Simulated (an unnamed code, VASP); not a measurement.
NiO in VASP and in the unnamed code

File INCAR:

```
  ALGO = Normal
  EDIFF = 1E-6
  ENCUT = 600
  GGA = PS
  GGA_COMPAT = False
  ISIF = 2
  ISMEAR = 0
  ISPIN = 2
  LASPH = True
  LCHARG = False
  LDAU = True
  LDAUJ = 0 0
  LDAUL = 2 -1
  LDAUPRINT = 1
  LDAUTYPE = 2
  LDAUU = 1 0
  LMAXMIX = 4
  LORBIT = 11
  LREAL = False
  LWAVE = False
  MAGMOM = 1.44 0.52
  NBANDS = 19
  NELM = 200
  PREC = Accurate
  SIGMA = 0.05
```

Contents of KPOINTS:

```
k-points
0
Gamma
  7 7 7
```

Contents of POSCAR:

```
NiO
1.0
    2.5046153800      0.0000000000      0.0000000000
    0.0000000000      2.5046153800      0.0000000000
    0.0000000000      0.0000000000      2.5046153800
Ni O
1 1
Direct
    0.0000000000      0.0000000000      0.0000000000
    0.5000000000      0.5000000000      0.5000000000
```

Input for the unnamed code:

```yaml
crystal:
  lattice:
    - [2.50461538, 0.0, 0.0]
    - [0.0, 2.50461538, 0.0]
    - [0.0, 0.0, 2.50461538]
  atoms:
    - { symbol: Ni, position: [0.0, 0.0, 0.0], spin: 2.0 }
    - { symbol: O, position: [0.5, 0.5, 0.5] }
basis:
  ecutwfc: 420
  ecutrho_ratio: 4
kpoints:
  mp_grid: { grid: [7, 7, 7] }
hamiltonian:
  xc: pbesol
  hubbard:
    sites:
      - { site: 0, l: d, u_eff: 1.0, starting_ns: [{ spin: up, occupation_matrix: s0up }, { spin: down, occupation_matrix: s0down }] }
    occupation_matrices:
      s0up:
        matrix:
          - [0.97, 0.0, 0.0, 0.0, 0.0]
          - [0.0, 0.97, 0.0, 0.0, 0.0]
          - [0.0, 0.0, 0.97, 0.0, 0.0]
          - [0.0, 0.0, 0.0, 0.97, 0.0]
          - [0.0, 0.0, 0.0, 0.0, 0.97]
      s0down:
        matrix:
          - [0.97, 0.0, 0.0, 0.0, 0.0]
          - [0.0, 0.02, 0.0, 0.0, 0.0]
          - [0.0, 0.0, 0.02, 0.0, 0.0]
          - [0.0, 0.0, 0.0, 0.97, 0.0]
          - [0.0, 0.0, 0.0, 0.0, 0.97]
    ns_hold: { iters: 10 }
scf:
  occupations: { method: gaussian, width: 0.05 }
  lower_state_search: "off"
  max_iter: 150
output:
  forces: true
  stress: true
  eigenvalues: true
  populations: true
  hubbard: { sites: [{ site: 0, l: d }] }
  write_density: true
  write_potential: true
  elf: true
  volumetric_format: npy
magnetization:
  spin_polarized: true
```

Alike in both runs: task single point; functional PBEsol; k mesh 7 × 7 × 7; occupations gaussian, width 0.05 eV; collinear spin; Hubbard terms Ni d U = 1.0 eV.

|  | VASP | unnamed code |
| --- | --- | --- |
| version | VASP 6.6.1 | unnamed code |
| potentials or method | VASP PAW PBE potentials, release 64 (Ni, O) | scalar-relativistic, plane waves, PAW |
| plane-wave cutoff (eV) | 600 | 420 |
| valence electrons in the cell | 16 | 24 |

VASP gave:

- gap on the k mesh at the Fermi level (eV): none
- pressure (GPa): 15.4
- net moment per atom (μB): 0.86
- size of the moment on the site where the two differ most (μB): 1.25

Task: What did the unnamed code give for the same quantities?

Result: gap on the k mesh at the Fermi level (eV): none; pressure (GPa): 19.2; net moment per atom (μB): 0.88; size of the moment on the site where the two differ most (μB): 1.30.

VASP's potentials were made for PBE, not for PBEsol. Site moments also hang on the region over which each program counts them. The programs project onto different local orbitals, so the same U acts differently, and such runs can settle in different states. A gap of «none» marks a metal or a gap that the smearing closes. VASP's potentials hold 16 valence electrons a cell and the unnamed code's 24, so a difference there can come from the potentials and not from the codes. The unnamed code's warnings: filled band counts differ across k points, negative dielectric reading, specified occupation not kept, symmetry narrowed by occupation matrices.

Time and hardware:

- unnamed code: 3.4 s of wall time on 2 threads of an Arm Neoverse V2, started by `dft run input.yaml --threads 2 --pin off --max-ram 3072MiB --backend cpu --events-out ev --progress --plain --runs-dir out`.

Each time is that of a single run on a shared host, so it is rough. A time includes anything else that the run computed. The unnamed code was a development build. These times show the scale of the cost.
